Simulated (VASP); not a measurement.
## InAs: single point with PBE

Crystal: InAs.

```xyz
2
Lattice="-0.0153 3.0546 3.0546 3.0546 -0.0153 3.0546 3.0393 3.0393 0.0000" Properties=species:S:1:pos:R:3 pbc="T T T"
In    0.0000    0.0000   -0.0051
As    1.5197    1.5197    1.5324
```

This cell differs from its parent crystal: shear xy strain -1.0%.

| Item | Value |
| --- | --- |
| Program | VASP 6.6.1 |
| Task | single point |
| Functional | PBE |
| Potentials or basis | VASP PAW PBE potentials, release 64 (In_d, As) |
| Cutoff | 520 eV |
| k mesh | 8 × 8 × 8 |
| Occupations | fermi-dirac, width 0.02 eV |
| Spin | no spin polarisation |
| Dipole correction | no |
| Further INCAR settings | ALGO = Normal; EDIFF = 1e-06; NBANDS = 16 |

```yaml
Pressure: 2.1 GPa
Largest_force: 0.006 eV/Å
Band_gap_on_the_k_mesh: 0.03 eV, direct
```

Forces in eV/Å, atoms in the order of the input:
```
In   0.000  0.000 -0.006
As   0.000  0.000  0.006
```

Stress tensor (GPa, compression positive):
```
2.07 0.35 0.00
0.35 2.07 0.00
0.00 0.00 2.07
```

Levels at points of the mesh, in eV from the valence-band top:
| k point | band 5 | band 6 | band 7 | band 8 | band 9 | band 10 | band 11 | band 12 | band 13 | band 14 |
| --- | --- | --- | --- | --- | --- | --- | --- | --- | --- | --- |
| (0.00, 0.00, 0.00) | -14.22 | -11.67 | -0.36 | -0.03 | 0.00 | 0.03 | 3.85 | 3.89 | 3.94 | 7.40 |
| (0.50, 0.00, 0.00) | -14.21 | -10.31 | -5.62 | -0.94 | -0.91 | 0.93 | 4.67 | 4.69 | 6.82 | 8.86 |
| (0.50, 0.50, 0.00) | -14.20 | -9.78 | -5.71 | -2.27 | -2.17 | 1.58 | 2.07 | 8.99 | 9.04 | 9.07 |
| (0.00, 0.00, 0.50) | -14.21 | -10.28 | -5.60 | -0.98 | -0.95 | 0.85 | 4.63 | 4.64 | 6.80 | 8.90 |
| (0.50, 0.00, 0.50) | -14.20 | -9.78 | -5.71 | -2.22 | -2.22 | 1.60 | 2.05 | 8.92 | 9.06 | 9.12 |

Run time: 86 s on 1 thread of AMD EPYC 7R43 64-Core Processor (Zen 3) (shared host), peak memory 0.2 GiB.

Caveat: the cell differs from its parent crystal (shear xy strain -1.0%); spin-orbit coupling is left out, which moves the levels of the heavy elements.
